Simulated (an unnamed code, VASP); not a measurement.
This is a calculation of SnTe for the unnamed code.

input.yaml

```yaml
crystal:
  lattice:
    - [0.0, 3.15085, 3.15085]
    - [3.15085, 0.0, 3.15085]
    - [3.15085, 3.15085, 0.0]
  atoms:
    - { symbol: Te, position: [0.5, 0.5, 0.5] }
    - { symbol: Sn, position: [0.0, 0.0, 0.0] }
kpoints:
  mp_grid: { grid: [7, 7, 7] }
scf:
  occupations: { method: fermi_dirac, width: 0.05 }
hamiltonian:
  xc: rpbe
  dispersion: d3bj
  pseudopotentials: { kind: all_electron, lapw: { basis_error: 0.001 } }
output:
  forces: true
  stress: true
relax:
  f_tol: 0.01
  max_steps: 60
  cell: {}
```

Potentials or basis: all-electron LAPW, scalar-relativistic.

Run with:

```console
$ dft run input.yaml --threads 1 --pin off --max-ram 3072MiB --backend cpu --events-out ev --progress --plain --runs-dir out
```

Question: Set up the same calculation for VASP 6.6.1. Potentials there: VASP PAW PBE potentials, release 64 (Te, Sn_d).

Answer: As run (the cutoff follows the program's own potentials):

INCAR

```
SYSTEM = SnTe
  PREC = Accurate
  ENCUT = 600
  EDIFF = 1E-6
  ISMEAR = -1
  SIGMA = 0.05
  LREAL = .FALSE.
  LASPH = .TRUE.
  NELM = 60
  ALGO = Normal
  ISIF = 3
  LWAVE = .FALSE.
  LCHARG = .FALSE.
  GGA = RP
  IVDW = 12
  IBRION = 2
  NSW = 80
  EDIFFG = -0.01
```

File KPOINTS:

```
Automatic mesh
0
G
  7 7 7
  0 0 0
```

POSCAR

```
SnTe
1.0
    0.0000000000      3.1508500000      3.1508500000
    3.1508500000      0.0000000000      3.1508500000
    3.1508500000      3.1508500000      0.0000000000
Te Sn
1 1
Direct
    0.5000000000      0.5000000000      0.5000000000
    0.0000000000      0.0000000000      0.0000000000
```

Potentials or basis: VASP PAW PBE potentials, release 64 (Te, Sn_d).

The run is started by

```bash
$ cat potpaw_PBE.64/Te/POTCAR potpaw_PBE.64/Sn_d/POTCAR > POTCAR
$ mpirun -np 1 vasp_std > vasp.out
```

Both were run:

|  | VASP | unnamed code | unnamed code less VASP |
| --- | --- | --- | --- |
| relaxed volume (Å³/atom) | 25.34 | 25.31 | -0.032 |
| relaxed cell length with the largest relative difference (Å) | 4.154 | 4.152 | -0.0017 |

VASP's potentials were made for PBE, not for RPBE. The unnamed code ran all-electron here, and VASP with PAW potentials.

Neither program's run includes spin-orbit coupling. Noted on VASP's run: the volume moved by over 15 %. Noted on the unnamed code's run: the volume moved by over 15 %.

Cost of the runs:

- unnamed code: 27 s of wall time on 1 thread of an Arm Neoverse V1, started by `dft run input.yaml --threads 1 --pin off --max-ram 3072MiB --backend cpu --events-out ev --progress --plain --runs-dir out`.

Each run was timed once on a host shared with other jobs, which can slow it. The unnamed code's time covers its whole relaxation, of 6 steps. The unnamed code was a development build. These times show the scale of the cost.
